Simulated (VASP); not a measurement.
Write the native input for VASP 6.6.1 that does the following.

```yaml
Task: G0W0 quasiparticle levels
Functional: HSE06
Potentials_or_basis: VASP PAW PBE potentials, release 64 (Sc_sv_GW, Al_GW, N_GW)
Cutoff: 500 eV
k_mesh: 4 × 4 × 4
Occupations: gaussian, width 0.01 eV
Spin: no spin polarisation
Dipole_correction: no
GW_scheme: G0W0
GW_iterations: 1
Cutoff_of_the_response_function: 150
Frequency_points: 48
Empty_bands: 52
Grid_for_exact_exchange_PRECFOCK: Fast
Further_INCAR_settings: ALGO = EVGW0; EDIFF = 1e-08; NBANDS = 64
Share_of_exact_exchange: 0.25
Screening_parameter: 0.2 1/Å
```

Crystal: ScAlN2.

```
CELL_PARAMETERS angstrom
1.51847 0.87669 4.91539
-1.51847 0.87669 4.91539
0.00000 -1.75337 4.91539
ATOMIC_POSITIONS crystal
Sc 0.00000 0.00000 0.00000
Al 0.50000 0.50000 0.50000
N 0.24331 0.24331 0.24331
N 0.75669 0.75669 0.75669
```

One way to write it, as run:

POSCAR

```
ScAlN2
1.0
    1.5184655389      0.8766864876      4.9153867985
   -1.5184655389      0.8766864876      4.9153867985
    0.0000000000     -1.7533729753      4.9153867985
Sc Al N
1 1 2
Direct
    1.0000000000      0.0000000000      0.0000000000
    0.5000000000      0.5000000000      0.5000000000
    0.2433103314      0.2433103314      0.2433103314
    0.7566896686      0.7566896686      0.7566896686
```

INCAR.step1

```
SYSTEM = ScAlN2
  ALGO = Normal
  EDIFF = 1E-5
  ENCUT = 500
  GGA = PE
  ISIF = 2
  ISMEAR = 0
  LASPH = .True.
  LCHARG = .False.
  LREAL = .False.
  LWAVE = .True.
  NELM = 100
  PREC = Accurate
  SIGMA = 0.02
```

INCAR.step2

```
SYSTEM = ScAlN2
  ALGO = Normal
  EDIFF = 1E-8
  ENCUT = 500
  GGA = PE
  HFSCREEN = 0.2
  ISMEAR = 0
  ISTART = 1
  LASPH = .True.
  LCHARG = .False.
  LHFCALC = .True.
  LREAL = .False.
  LWAVE = .True.
  NELM = 100
  PREC = Accurate
  PRECFOCK = Normal
  SIGMA = 0.01
```

INCAR.step3

```
SYSTEM = ScAlN2
  ALGO = Exact
  EDIFF = 1E-8
  ENCUT = 500
  GGA = PE
  HFSCREEN = 0.2
  ISMEAR = 0
  ISTART = 1
  LASPH = .True.
  LCHARG = .False.
  LHFCALC = .True.
  LOPTICS = .True.
  LREAL = .False.
  LWAVE = .True.
  NBANDS = 64
  NELM = 1
  PREC = Accurate
  PRECFOCK = Normal
  SIGMA = 0.01
```

INCAR.step4

```
SYSTEM = ScAlN2
  ALGO = EVGW0
  EDIFF = 1E-8
  ENCUT = 500
  ENCUTGW = 150.0
  GGA = PE
  HFSCREEN = 0.2
  ISMEAR = 0
  ISTART = 1
  LASPH = .True.
  LCHARG = .False.
  LHFCALC = .True.
  LREAL = .False.
  LWAVE = .False.
  NBANDS = 64
  NBANDSGW = 20
  NELMGW = 1
  NOMEGA = 48
  PREC = Accurate
  PRECFOCK = Fast
  SIGMA = 0.01
```

KPOINTS

```
k-points
0
Gamma
  4 4 4
  0 0 0
```

Potentials or basis: VASP PAW PBE potentials, release 64 (Sc_sv_GW, Al_GW, N_GW).

Run with:

```console
$ cat potpaw_PBE.64/Sc_sv_GW/POTCAR potpaw_PBE.64/Al_GW/POTCAR potpaw_PBE.64/N_GW/POTCAR > POTCAR
$ cp INCAR.step1 INCAR
$ mpirun -np 1 vasp_std > vasp.out
$ cp INCAR.step2 INCAR
$ mpirun -np 1 vasp_std > vasp.out
$ cp INCAR.step3 INCAR
$ mpirun -np 1 vasp_std > vasp.out
$ cp INCAR.step4 INCAR
$ mpirun -np 1 vasp_std > vasp.out
```

Results of the run:

```yaml
Quasiparticle_gap: 2.32 eV
Least_direct_quasiparticle_gap: 4.49 eV
Band_gap_of_the_starting_levels_on_the_mesh: 1.92 eV
Least_direct_gap_of_the_starting_levels_on_the_mesh: 3.97 eV
```

Caveat: the k points lie up to 0.61 Å⁻¹ apart; bands, screening cutoff and mesh are small and nothing is extrapolated, so the quasiparticle values aren't converged.

Run time: 3.9 h on 1 thread of Intel(R) Xeon(R) 6975P-C (Granite Rapids), with other jobs on the host, peak memory 0.85 GiB.
